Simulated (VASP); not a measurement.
Set up this calculation in VASP 6.6.1, as the native input.

* Task: single point
* Functional: PBE
* Potentials or basis: VASP PAW PBE potentials, release 64 (Mg, F)
* Cutoff: 520 eV
* k mesh: 6 × 6 × 6
* Occupations: gaussian, width 0.02 eV
* Spin: no spin polarisation
* Dipole correction: no
* Further INCAR settings: ALGO = Normal; EDIFF = 1e-07; NBANDS = 44

The structure of MgF2 (pbe) lies in POSCAR:

```
MgF2
1.0
    5.0161204821      0.0000000000      0.0000000000
    0.0000000000      5.0161204821      0.0000000000
    0.0000000000      0.0000000000      5.0161204821
Mg F
4 8
Direct
    0.0000000000      0.5000000000      0.5000000000
    0.5000000000      0.5000000000      0.0000000000
    0.5000000000      0.0000000000      0.5000000000
    0.0000000000      0.0000000000      0.0000000000
    0.3398327628      0.1601672372      0.8398327628
    0.1601672372      0.8398327628      0.3398327628
    0.8398327628      0.3398327628      0.1601672372
    0.6601672372      0.6601672372      0.6601672372
    0.3398327628      0.3398327628      0.3398327628
    0.1601672372      0.6601672372      0.8398327628
    0.8398327628      0.1601672372      0.6601672372
    0.6601672372      0.8398327628      0.1601672372
```

These files were run (other wordings do the same):

INCAR

```
SYSTEM = MgF2
ALGO = Normal
EDIFF = 1E-7
ENCUT = 520
GGA = PE
ISIF = 2
ISMEAR = 0
LASPH = .TRUE.
LCHARG = .FALSE.
LREAL = .FALSE.
LWAVE = .FALSE.
NBANDS = 44
NELM = 100
PREC = Accurate
SIGMA = 0.02
```

KPOINTS

```
k-points
0
G
  6 6 6
  0 0 0
```

Potentials or basis: VASP PAW PBE potentials, release 64 (Mg, F).

Run with:

```console
$ cat potpaw_PBE.64/Mg/POTCAR potpaw_PBE.64/F/POTCAR > POTCAR
$ mpirun -np 1 vasp_std > vasp.out
```

Results of the run:

```yaml
Pressure: -0.9 GPa
Largest_force: 0.003 eV/Å
Band_gap_on_the_k_mesh: 6.67 eV, direct
```

Run time: 92 s on 1 thread of AMD EPYC 7R13 Processor (Zen 3), on a shared host, peak memory 0.26 GiB.
